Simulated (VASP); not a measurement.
Write the native input for VASP 6.6.1 that does the following.

```yaml
Task: single point
Functional: LDA
Potentials_or_basis: VASP PAW LDA potentials, release 64 (Ba_sv)
Cutoff: 500 eV
k_mesh: 6 × 6 × 4
Occupations: gaussian, width 0.1 eV
Spin: no spin polarisation
Dipole_correction: no
Further_INCAR_settings: ALGO = Normal; EDIFF = 1e-06; NBANDS = 11
```

The structure of Ba lies in POSCAR:

```
Ba
1.0
    1.9550000000     -3.6500000000      0.0000000000
    1.9550000000      3.6500000000      0.0000000000
    0.0000000000      0.0000000000      5.7000000000
Ba
1
Direct
    0.0000000000      0.0000000000      0.0000000000
```

One way to write it, as run:

INCAR

```
SYSTEM = Ba
PREC = Accurate ; ENCUT = 500
EDIFF = 1E-6 ; ISMEAR = 0
SIGMA = 0.1 ; LREAL = .FALSE.
LASPH = .TRUE. ; NELM = 120
ALGO = Normal ; ISIF = 2
LWAVE = .FALSE. ; LCHARG = .FALSE.
NBANDS = 11 ; GGA_COMPAT = .FALSE.
```

KPOINTS

```
regular mesh
0
G
  6 6 4
  0 0 0
```

Potentials or basis: VASP PAW LDA potentials, release 64 (Ba_sv).

Run with:

```sh
$ cat potpaw_LDA.64/Ba_sv/POTCAR > POTCAR
$ mpirun -np 1 vasp_std > vasp.out
```

It gave:

- Pressure: -0.1 GPa
- Band gap on the k mesh: zero (bands 5 and 6 overlap by 0.93 eV)

Caveat: spin-orbit coupling is left out, which moves the levels of the heavy elements.

Wall time 27 s on 1 thread of Intel Xeon 8481C (shared host), peak memory 0.17 GiB.
